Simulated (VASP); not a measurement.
A run of VASP 6.6.1 is set up as follows.

Contents of INCAR:

```
PREC     = Accurate       # precision mode
ENCUT    = 520            # plane-wave cutoff, eV
EDIFF    = 1E-7           # SCF threshold, eV
ISMEAR   = 0              # smearing method
SIGMA    = 0.1            # smearing width, eV
LREAL    = F              # projectors in reciprocal space
LASPH    = T              # aspherical terms in the spheres
NELM     = 60             # most SCF steps
ALGO     = Normal         # electronic algorithm
ISIF     = 2              # what is computed and relaxed
LWAVE    = F              # write WAVECAR
LCHARG   = F              # write CHGCAR
GGA      = PE             # functional
NBANDS   = 29             # bands
```

File KPOINTS:

```
regular mesh
0
Gamma
  4 4 2
```

File POSCAR:

```
CdPtC2N2
1.0
    4.4510063150      0.1959295232      0.4123196335
    1.9276509987      5.6832867925      0.7768013033
    1.6598712049      3.5014787006      4.8204260395
Cd Pt C N
1 1 2 2
Direct
    0.0000000000      0.0000000000      0.0000000000
    0.5000000000      0.5000000000      0.5000000000
    0.7953508784      0.2051956197      0.2015342654
    0.2046491216      0.7948043803      0.7984657346
    0.6855538220      0.3143878661      0.3160273045
    0.3144461780      0.6856121339      0.6839726955
```

Potentials or basis: VASP PAW PBE potentials, release 64 (Cd, Pt, C, N).

Run with:

```bash
$ cat potpaw_PBE.64/Cd/POTCAR potpaw_PBE.64/Pt/POTCAR potpaw_PBE.64/C/POTCAR potpaw_PBE.64/N/POTCAR > POTCAR
$ mpirun -np 1 vasp_std > vasp.out
```

Q: Estimate the band gap on the k mesh.

A: 0.82 eV (least direct gap 0.83 eV).

Q: What does it give for the largest force?

A: 0.389 eV/Å.

Stress tensor (GPa, compression positive):
```
 0.02 -0.04 -0.05
-0.04  1.46  0.83
-0.05  0.83  0.34
```

Caveat: the k points lie up to 0.56 Å⁻¹ apart; spin-orbit coupling is left out, which moves the levels of the heavy elements. A k mesh can miss the band edges.

The PBE single point behind this (6 atoms in its input) took 85 s of wall time on one MPI rank of AMD EPYC 7R13 (Zen 3). The host was shared with other jobs, which can slow a run.
